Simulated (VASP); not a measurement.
# In (R-3m) in VASP: single point with PBE

Aim: the single point of In with PBE.

Program: VASP 6.6.1. These are calculated values, not measurements. Logs are shortened: lines on timing, memory, paths and dates and some standing lists are left out, and cuts for length are marked.

**1. The cell of the first run**

The structure is trigonal, space group R-3m (No. 166). The conventional cell has a = 3.339 Å, b = 3.339 Å, c = 24.622 Å, α = 90.00°, β = 90.00°, γ = 120.00°. Within 4.4 Å of In (site symmetry -3m) lie 12 In at 3.34 to 3.35 Å. In (site symmetry 3m) has 12 In at 3.34 to 3.35 Å within 4.4 Å.

**2. Single point, PBE**

The input, INCAR:

```
PREC = Accurate
ENCUT = 520
EDIFF = 1E-7
ISMEAR = -1
SIGMA = 0.05
LREAL = False
LASPH = True
NELM = 60
ALGO = Normal
ISIF = 2
LWAVE = False
LCHARG = False
GGA = PE
NBANDS = 26
```

The input, KPOINTS:

```
Automatic mesh
0
Gamma
  14 14 14
```

The input, POSCAR:

```
In
1.0
    1.6696368166      0.9639652655      8.2074632500
   -1.6696368166      0.9639652655      8.2074632500
    0.0000000000     -1.9279305310      8.2074632500
In
3
Direct
    0.0000000000      0.0000000000      0.0000000000
    0.7780122400      0.7780122400      0.7780122400
    0.2219877600      0.2219877600      0.2219877600
```

Potentials or basis: VASP PAW PBE potentials, release 64 (In_d).

The run is started by

```
> cat potpaw_PBE.64/In_d/POTCAR > POTCAR
> mpirun -np 1 vasp_std > vasp.out
```

OUTCAR:

```text
PREC = Accurate
   ENCUT = 520
   EDIFF = 1E-7
   ISMEAR = -1
   LREAL = False
   LASPH = True
   NELM = 60
   ISIF = 2
   GGA = PE

 ion  position               nearest neighbor table
   1  0.000  0.000  0.000-   2 3.35   3 3.35   2 3.35   2 3.35   3 3.35   3 3.35
   2  0.778  0.778  0.778-   3 3.34   3 3.34   3 3.34   1 3.35   1 3.35   1 3.35
   3  0.222  0.222  0.222-   2 3.34   2 3.34   2 3.34   1 3.35   1 3.35   1 3.35

  LATTYP: Found a trigonal (rhomboedric) cell.
 ALAT       =     8.4308581492
 COS(alpha) =     0.9215612875

  Lattice vectors:

 A1 = (   1.6696368166,   0.9639652655,   8.2074632500)
 A2 = (  -1.6696368166,   0.9639652655,   8.2074632500)
 A3 = (   0.0000000000,  -1.9279305310,   8.2074632500)

Analysis of symmetry for initial positions (statically):
=====================================================================
 Subroutine PRICEL returns:
 Original cell was already a primitive cell.

 Routine SETGRP: Setting up the symmetry group for a
 trigonal (rhombohedral) supercell.

 Subroutine GETGRP returns: Found 12 space group operations
 (whereof 12 operations were pure point group operations)
 out of a pool of 12 trial point group operations.

The static configuration has the point symmetry D_3d.

Analysis of symmetry for dynamics (positions and initial velocities):
=====================================================================
 Subroutine PRICEL returns:
 Original cell was already a primitive cell.

 Routine SETGRP: Setting up the symmetry group for a
 trigonal (rhombohedral) supercell.

 Subroutine GETGRP returns: Found 12 space group operations
 (whereof 12 operations were pure point group operations)
 out of a pool of 12 trial point group operations.

The dynamic configuration has the point symmetry D_3d.

 Subroutine INISYM returns: Found 12 space group operations
 (whereof 12 operations are pure point group operations),
 and found     1 'primitive' translations

----------------------------------------------------------------------------------------

                                     Primitive cell

  volume of cell :      79.2581

  direct lattice vectors                    reciprocal lattice vectors
     1.669636817  0.963965265  8.207463250     0.299466324  0.172896963  0.040613442
    -1.669636817  0.963965265  8.207463250    -0.299466324  0.172896963  0.040613442
     0.000000000 -1.927930531  8.207463250     0.000000000 -0.345793926  0.040613442

  length of vectors
     8.430858149  8.430858149  8.430858149     0.348170778  0.348170778  0.348170778

  position of ions in fractional coordinates (direct lattice)
     0.000000000  0.000000000  0.000000000
     0.778012240  0.778012240  0.778012240
     0.221987760  0.221987760  0.221987760

  ion indices of the primitive-cell ions
   primitive index   ion index
                 1           1
                 2           2
                 3           3

----------------------------------------------------------------------------------------

 KPOINTS: Automatic mesh

Automatic generation of k-mesh.
 Grid dimensions read from file:
 generate k-points for:   14   14   14

 Generating k-lattice:

  Cartesian coordinates                     Fractional coordinates (reciprocal lattice)
     0.021390452  0.012349783  0.002900960     0.071428571  0.000000000 -0.000000000
    -0.021390452  0.012349783  0.002900960     0.000000000  0.071428571 -0.000000000
     0.000000000 -0.024699566  0.002900960    -0.000000000 -0.000000000  0.071428571

  Length of vectors
     0.024869341  0.024869341  0.024869341

  Shift w.r.t. Gamma in fractional coordinates (k-lattice)
     0.000000000  0.000000000  0.000000000

 Subroutine IBZKPT returns following result:
 ===========================================

 Found    288 irreducible k-points:

 Following reciprocal coordinates:
            Coordinates               Weight
  0.000000  0.000000  0.000000      1.000000
  0.071429  0.000000  0.000000      6.000000
  0.142857  0.000000  0.000000      6.000000
  0.214286  0.000000  0.000000      6.000000
  0.285714  0.000000 -0.000000      6.000000
  0.357143  0.000000  0.000000      6.000000
[... 16 lines left out ...]
  0.214286  0.142857 -0.000000     12.000000
  0.285714  0.142857 -0.000000     12.000000
 [... further k-points ...]
   k-points           NKPTS =    288   k-points in BZ     NKDIM =    288   number of bands    NBANDS=     26
   number of dos      NEDOS =    301   number of ions     NIONS =      3
   total plane-waves  NPLWV = 262144
   dimension x,y,z NGX =    64 NGY =   64 NGZ =   64
   dimension x,y,z NGXF=   128 NGYF=  128 NGZF=  128
   ions per type =               3
   NGX,Y,Z   is equivalent  to a cutoff of  12.62, 12.62, 12.62 a.u.
   NGXF,Y,Z  is equivalent  to a cutoff of  25.24, 25.24, 25.24 a.u.
 SYSTEM =  unknown system
   PREC   = accura    normal or accurate (medium, high low for compatibility)
   ISTART =      0    job   : 0-new  1-cont  2-samecut
   ICHARG =      2    charge: 1-file 2-atom 10-const
   ISPIN  =      1    spin polarized calculation?
   LNONCOLLINEAR =      F non collinear calculations
   LSORBIT =      F    spin-orbit coupling
   LASPH  =      T    aspherical Exc in radial PAW
   ENCUT  =  520.0 eV  38.22 Ry    6.18 a.u.  15.68 15.68 15.68*2*pi/ulx,y,z
   NELM   =     60;   NELMIN=  2; NELMDL= -5     # of ELM steps
   EDIFF  = 0.1E-06   stopping-criterion for ELM
   LREAL  =      F    real-space projection
   EDIFFG = 0.1E-05   stopping-criterion for IOM
   NSW    =      0    number of steps for IOM
   IBRION =     -1    ionic relax: 0-MD 1-quasi-New 2-CG
   NFREE  =      0    steps in history (QN), initial steepest desc. (CG)
   ISIF   =      2    stress and relaxation
   ISYM   =      2    0-nonsym 1-usesym 2-fastsym
   POTIM  = 0.5000    time-step for ionic-motion
   TEBEG  =    0.0;   TEEND  =   0.0 temperature during run
   PSTRESS=    0.0 pullay stress
   NELECT =      39.0000    total number of electrons
   NUPDOWN=      -1.0000    fix difference up-down
   EMIN   =  10.00;   EMAX   =-10.00  energy-range for DOS
   EFERMI =   0.00;   METHOD = LEGACY
   ISMEAR =    -1;   SIGMA  =   0.05  broadening in eV -4-tet -1-fermi 0-gaus
   EFERMI_NEDOS =   21; number of points for ismear=-14 and -15
   IALGO  =     38    algorithm
   IMIX   =      4    mixing-type and parameters
     AMIX     =   0.40;   BMIX     =  1.00
     AMIX_MAG =   1.60;   BMIX_MAG =  1.00
  volume/ion in A,a.u.               =      26.42       178.29
  Fermi-wavevector in a.u.,A,eV,Ry     =   1.292454  2.442384 22.727687  1.670438
  Thomas-Fermi vector in A             =   2.424161
   LORBIT       =      0    0 simple, 1 ext, 2 COOP (PROOUT), +10 PAW based schemes
   GGA     = PE    functional components
   LHFCALC =     F    Hartree Fock is set to
   AEXX    =    0.0000 exact exchange contribution
   IVDW    =     0    specifies the selected vdW correction
   LEPSILON=     F    determine dielectric tensor
   LRPA    =     F    only Hartree local field effects (RPA)
 non-spin polarized calculation
  energy-cutoff  :      520.00
  volume of cell :       79.26
 maximum number of plane-waves:      2160
   NGX = 31   NGY = 31   NGZ = 31

 number of electron      38.9999997 magnetization

 Free energy of the ion-electron system (eV)
  ---------------------------------------------------
  ext. energy  EPLUGINS =         0.00000000
  ---------------------------------------------------
  free energy    TOTEN  =        -7.65184348 eV

  energy without entropy =       -7.63897163  energy(sigma->0) =       -7.64540756

 E-fermi :   7.4414     XC(G=0): -10.2074

 val. band max:        7.4393051889   @ k =  -0.4286   0.2143   0.2143
 cond. band min:       7.4426703856   @ k =   0.2857   0.0714   0.0714
 fundamental gap:      0.0033651967
 Fermi energy:         7.4413590494

 k-point     1 :       0.0000    0.0000    0.0000
  band No.  band energies     occupation
      1      -7.2545      2.00000
      2      -7.2526      2.00000
      3      -7.2135      2.00000
      4      -7.2058      2.00000
      5      -7.2058      2.00000
      6      -7.1850      2.00000
[... 18 lines left out ...]
     25      17.6745      0.00000
     26      17.6829      0.00000

 k-point     2 :       0.0714    0.0000    0.0000
  band No.  band energies     occupation
      1      -7.2506      2.00000
      2      -7.2496      2.00000
      3      -7.2137      2.00000
      4      -7.2080      2.00000
      5      -7.1933      2.00000
      6      -7.1785      2.00000
[... 18 lines left out ...]
     25      16.9932      0.00000
     26      17.6519      0.00000

 k-point     3 :       0.1429    0.0000    0.0000
  band No.  band energies     occupation
      1      -7.2651      2.00000
      2      -7.2498      2.00000
      3      -7.2111      2.00000
      4      -7.1952      2.00000
      5      -7.1713      2.00000
      6      -7.1630      2.00000
[... 18 lines left out ...]
     25      15.7348      0.00000
     26      16.7135      0.00000

 k-point     4 :       0.2143    0.0000    0.0000
  band No.  band energies     occupation
      1      -7.2953      2.00000
      2      -7.2718      2.00000
      3      -7.2083      2.00000
      4      -7.1823      2.00000
      5      -7.1646      2.00000
      6      -7.1566      2.00000
[... 18 lines left out ...]
     25      14.1747      0.00000
     26      15.9157      0.00000
[... 496 lines left out ...]
      1      -7.2690      2.00000
      2      -7.2403      2.00000
      3      -7.2066      2.00000
      4      -7.2023      2.00000
      5      -7.1814      2.00000
      6      -7.1655      2.00000
[... 18 lines left out ...]
     25      15.9524      0.00000
     26      16.8979      0.00000

 k-point    23 :       0.2143    0.1429   -0.0000
  band No.  band energies     occupation
      1      -7.2728      2.00000
      2      -7.2438      2.00000
      3      -7.2179      2.00000
      4      -7.2018      2.00000
      5      -7.1754      2.00000
      6      -7.1453      2.00000
[... 18 lines left out ...]
     25      15.6880      0.00000
     26      15.9345      0.00000

 k-point    24 :       0.2857    0.1429   -0.0000
  band No.  band energies     occupation
      1      -7.2658      2.00000
      2      -7.2580      2.00000
      3      -7.2366      2.00000
      4      -7.2006      2.00000
      5      -7.1660      2.00000
      6      -7.1534      2.00000
[... 18 lines left out ...]
     25      13.8103      0.00000
     26      15.1153      0.00000

 [... further k-points ...]

------------------------ aborting loop because EDIFF is reached ----------------------------------------

  FORCE on cell =-STRESS in cart. coord.  units (eV):
  Direction    XX          YY          ZZ          XY          YZ          ZX
  --------------------------------------------------------------------------------------
  -------------------------------------------------------------------------------------
  Total        0.7851728      0.7851728      0.9070853      0.0000000      0.0000000      0.0000000
  in kB       15.8720216     15.8720216     18.3364436      0.0000000      0.0000000      0.0000000
  external PRESSURE =      16.6934956 kB  Pullay stress =       0.0000000 kB

 VOLUME and BASIS-vectors are now :
 -----------------------------------------------------------------------------
  energy-cutoff  :      520.00
  volume of cell :       79.26
      direct lattice vectors                 reciprocal lattice vectors
     1.669636817  0.963965265  8.207463250     0.299466324  0.172896963  0.040613442
    -1.669636817  0.963965265  8.207463250    -0.299466324  0.172896963  0.040613442
     0.000000000 -1.927930531  8.207463250     0.000000000 -0.345793926  0.040613442

 POSITION                                       TOTAL-FORCE (eV/Angst)
 -----------------------------------------------------------------------------------
      0.00000      0.00000      0.00000         0.000000      0.000000     -0.000000
      0.00000      0.00000     19.15652         0.000000      0.000000     -0.017497
      0.00000      0.00000      5.46587         0.000000     -0.000000      0.017497
 -----------------------------------------------------------------------------------
    total drift:                                0.000000      0.000000     -0.000000

  FREE ENERGIE OF THE ION-ELECTRON SYSTEM (eV)
  ---------------------------------------------------
  free  energy   TOTEN  =        -7.6518434813 eV

  energy  without entropy=       -7.6389716304  energy(sigma->0) =       -7.64540756
```

Wall time 86 min (1 thread of Intel Xeon 8259CL, shared host); peak memory 0.83 GiB.

Results:

| Property | Result |
| --- | --- |
| Free energy | -7.6518 eV |
| Pressure | 1.7 GPa |
| Largest force | 0.017 eV/Å |
| Band gap on the k mesh | zero (an odd number of electrons rules out a gap without spin polarisation) |

Forces in eV/Å, atoms in the order of the input:
```
In   0.000  0.000  0.000
In   0.000  0.000 -0.017
In   0.000  0.000  0.017
```

Caveat: spin-orbit coupling is left out, which moves the levels of the heavy elements.
